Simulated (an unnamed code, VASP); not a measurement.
**One calculation of InSb, two programs**

Contents of POSCAR:

```
InSb
1.0
    0.0000000000      3.3615008441      3.3615008441
    3.3615008441      0.0000000000      3.3615008441
    3.3615008441      3.3615008441      0.0000000000
In Sb
1 1
Direct
    0.0000000000      0.0000000000      0.0000000000
    0.2500000000      0.2500000000      0.2500000000
```

INCAR.step1

```
PREC = Accurate ; ENCUT = 520
EDIFF = 1E-5 ; ISMEAR = -1
SIGMA = 0.02 ; LREAL = F
LASPH = T ; NELM = 60
ALGO = Normal ; ISIF = 2
LWAVE = T ; NBANDS = 16
GGA = PE
```

File INCAR.step2:

```
PREC = Accurate ; ENCUT = 520
EDIFF = 1E-6 ; ISMEAR = -1
SIGMA = 0.02 ; LREAL = F
LASPH = T ; NELM = 60
ALGO = Normal ; ISIF = 2
LWAVE = F ; LCHARG = T
GGA = PE ; LHFCALC = T
HFSCREEN = 0.2079 ; PRECFOCK = Normal
LELF = T ; LVHAR = T
NBANDS = 16 ; ISTART = 1
```

The input KPOINTS:

```
regular mesh
0
Gamma
  4 4 4
```

Input for the unnamed code:

```yaml
crystal:
  lattice:
    - [0.0, 3.3615008441, 3.3615008441]
    - [3.3615008441, 0.0, 3.3615008441]
    - [3.3615008441, 3.3615008441, 0.0]
  atoms:
    - { symbol: In, position: [0.0, 0.0, 0.0] }
    - { symbol: Sb, position: [0.25, 0.25, 0.25] }
kpoints:
  mp_grid: { grid: [4, 4, 4] }
  band_path:
    path:
      - [0.0, 0.0, 0.0]
      - [-0.5, -0.5, 0.0]
      - [-0.375, -0.375, 0.25]
      - [-0.375, 0.0, 0.375]
      - [0.0, 0.0, 0.5]
      - [-0.5, -0.25, 0.25]
    npoints: 1
hamiltonian:
  xc: hse06
scf:
  occupations: { method: fermi_dirac, width: 0.02 }
  n_extra_bands: 4
output:
  forces: true
  stress: true
  eigenvalues: true
```

Change from the starting cell: hydrostatic strain +2.5%.

Alike in both runs: task single point; functional HSE06; k mesh 4 × 4 × 4; occupations fermi-dirac, width 0.02 eV; no spin polarisation.

```csv
,VASP,unnamed code
version,VASP 6.6.1,unnamed code
potentials or method,"VASP PAW PBE potentials, release 64 (In_d, Sb)","plane waves, PAW"
plane-wave cutoff (eV),520,420
valence electrons in the cell,18,28
```

```tsv
	VASP	unnamed code	unnamed code less VASP
pressure (GPa)	-2.8	-2.4	+0.41
```

VASP's potentials hold 18 valence electrons a cell and the unnamed code's 28, so a difference there can come from the potentials and not from the codes. The unnamed code's warnings: filled band counts differ across k points, stress exchange threshold loose, stress scf threshold loose.

The k mesh is coarse, so the values compare programs but aren't converged. Spin-orbit coupling is off throughout.

Time and hardware:

- unnamed code: 60 s of wall time on 2 threads of an Arm Neoverse N1, started by `dft run input.yaml --threads 2 --pin off --max-ram 2211MiB --backend cpu --events-out ev --progress --plain --runs-dir out`.

Each time is that of a single run on a host shared with other jobs, which can slow it. A time includes anything else that the run computed. The unnamed code was a development build. These times show the scale of the cost.
